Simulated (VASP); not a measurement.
Write the native input for VASP 6.6.1 that does the following.

| Property | Result |
| --- | --- |
| Task | single point |
| Functional | LDA |
| Potentials or basis | VASP PAW LDA potentials, release 64 (Bi_d, Te) |
| Cutoff | 500 eV |
| k mesh | 10 × 10 × 10 |
| Occupations | fermi-dirac, width 0.05 eV |
| Spin | no spin polarisation |
| Dipole correction | no |
| Further INCAR settings | ALGO = Normal; EDIFF = 1e-06; NBANDS = 18 |

The structure of BiTe lies in POSCAR:

```
BiTe
1.0
    0.0000000000      3.2533160000      3.2533160000
    3.2533160000      0.0000000000      3.2533160000
    3.2533160000      3.2533160000      0.0000000000
Bi Te
1 1
Direct
    0.0000000000      0.0000000000      0.0000000000
    0.5000000000      0.5000000000      0.5000000000
```

One way to write it, as run:

INCAR

```
SYSTEM = BiTe
PREC = Accurate
ENCUT = 500
EDIFF = 1E-6
ISMEAR = -1
SIGMA = 0.05
LREAL = .False.
LASPH = .True.
NELM = 120
ALGO = Normal
ISIF = 2
LWAVE = .False.
LCHARG = .False.
NBANDS = 18
GGA_COMPAT = .False.
```

KPOINTS

```
Automatic mesh
0
Gamma
  10 10 10
  0 0 0
```

Potentials or basis: VASP PAW LDA potentials, release 64 (Bi_d, Te).

Command:

```sh
$ cat potpaw_LDA.64/Bi_d/POTCAR potpaw_LDA.64/Te/POTCAR > POTCAR
$ mpirun -np 1 vasp_std > vasp.out
```

Results of the run:

- Pressure: -3.5 GPa
- Band gap on the k mesh: zero (an odd number of electrons rules out a gap without spin polarisation)

Caveat: the cell stands under tension; spin-orbit coupling is left out, which moves the levels of the heavy elements; an odd number of electrons without spin polarisation forces a metal; a magnetic or distorted state may lie lower.

Wall time 34 s on 1 thread of Intel Xeon 8481C (shared host), peak memory 0.2 GiB.
